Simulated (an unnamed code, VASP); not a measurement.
# One calculation of SiBBr, two programs

```xyz
3
Lattice="2.9361 0.0000 0.0000 0.0000 2.9361 0.0000 0.0000 0.0000 4.8612" Properties=species:S:1:pos:R:3 pbc="T T T"
Si    0.0000    0.0000    2.4306
B     1.4681    1.4681    0.0000
Br    0.0000    0.0000    0.0000
```

Alike in both runs: task relaxation of cell and atoms; functional PBE; k mesh 6 × 6 × 4; occupations gaussian, width 0.1 eV; no spin polarisation.

```csv
,VASP,unnamed code
version,VASP 6.6.1,unnamed code
potentials or method,"VASP PAW PBE potentials, release 64 (Si, B_h, Br)","scalar-relativistic, plane waves, PAW"
plane-wave cutoff (eV),1230,420
valence electrons in the cell,14,14
```

```tsv
	VASP	unnamed code	unnamed code less VASP
gap on the k mesh at the Fermi level, each at its own relaxed structure (eV)	none	none	-
relaxed volume (Å³/atom)	20.93	18.43	-2.498
relaxed length of the cell vector where the two differ most in proportion (Å)	3.357	3.115	-0.2423
```

A gap of «none» marks a metal or a gap that the smearing closes. One of these differences is far larger than is usual between the two programs; its cause wasn't traced.

Noted on VASP's run: the volume moved by over 15 %.

Cost of the runs:

- unnamed code: 8.9 s of wall time on 1 thread of an Intel Xeon Platinum 8375C (Ice Lake), started by `dft run input.yaml --threads 1 --pin off --max-ram 2048MiB --backend cpu --events-out ev --progress --plain --runs-dir out`.

Each run was timed once on a host shared with other jobs, which can slow it. The unnamed code's time covers its whole relaxation, of 9 steps. The unnamed code was a development build.
